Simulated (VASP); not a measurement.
A run of VASP 6.6.1 is set up as follows.

The input POSCAR:

```
Mo
1.0
   -1.5474350000      1.5474350000      1.5238700000
    1.5474350000     -1.5474350000      1.5238700000
    1.5474350000      1.5474350000     -1.5238700000
Mo
1
Direct
    0.0000000000      0.0000000000      0.0000000000
```

Contents of INCAR.step1:

```
ALGO = Normal
EDIFF = 1E-4
ENCUT = 520
GGA = PE
ISMEAR = 0
LASPH = True
LCHARG = False
LREAL = False
LWAVE = True
NBANDS = 13
NELM = 60
PREC = Accurate
SIGMA = 0.15
```

INCAR.step2

```
ALGO = Normal
EDIFF = 1E-6
ENCUT = 520
ISIF = 2
ISMEAR = 0
ISTART = 1
LASPH = True
LCHARG = True
LELF = True
LMIXTAU = True
LREAL = False
LVHAR = True
LWAVE = False
METAGGA = R2SCAN
NBANDS = 13
NELM = 60
PREC = Accurate
SIGMA = 0.15
```

KPOINTS

```
k-points
0
Gamma
  22 22 22
```

Potentials or basis: VASP PAW PBE potentials, release 64 (Mo_sv).

Launch:

```sh
$ cat potpaw_PBE.64/Mo_sv/POTCAR > POTCAR
$ cp INCAR.step1 INCAR
$ mpirun -np 1 vasp_std > vasp.out
$ cp INCAR.step2 INCAR
$ mpirun -np 1 vasp_std > vasp.out
```

(1) Predict the pressure.

(2) Estimate the band gap on the k mesh.

Results:

(1) 23.1 GPa.

(2) zero (bands 7 and 8 overlap by 6.06 eV).

Caveat: the cell differs from its parent crystal (strain -0.015 along x and y, -0.030 along z); the stress differs along the axes, from 21 to 27 GPa; the PAW data sets were made with another functional, which shifts forces and pressure a little.

Timing: the r2SCAN single point behind this took 6 min on one MPI rank of Intel Xeon Platinum 8488C (Sapphire Rapids). The host was shared, so the time is rough.
